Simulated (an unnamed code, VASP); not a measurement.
**Two plane-wave programs on TaF3**

```
CELL_PARAMETERS angstrom
4.22220 0.00000 0.00000
0.00000 4.22220 0.00000
0.00000 0.00000 4.16665
ATOMIC_POSITIONS crystal
Ta 0.00000 0.00000 0.00000
F 0.00000 0.50000 0.00000
F 0.50000 0.00000 0.00000
F 0.00000 0.00000 0.50000
```

Alike in both runs: task single point; functional LDA; k mesh 8 × 8 × 8; occupations fermi-dirac, width 0.15 eV; no spin polarisation.

|  | VASP | unnamed code |
| --- | --- | --- |
| version | VASP 6.6.1 | unnamed code |
| potentials or method | VASP PAW LDA potentials, release 64 (Ta_pv, F), cutoff 600 eV | plane waves, PAW |
| valence electrons in the cell | 32 | 34 |

|  | VASP | unnamed code | unnamed code less VASP |
| --- | --- | --- | --- |
| pressure (GPa) | -11.3 | -11.4 | -0.07 |
| traceless stress, the component that is largest in VASP (GPa) | 1.57 | 1.55 | -0.027 |

LDA's correlation is that of Perdew and Zunger in VASP and of Perdew and Wang (1992) in the unnamed code. VASP's potentials hold 32 valence electrons a cell and the unnamed code's 34, so a difference there can come from the potentials and not from the codes.

Spin-orbit coupling is off throughout.
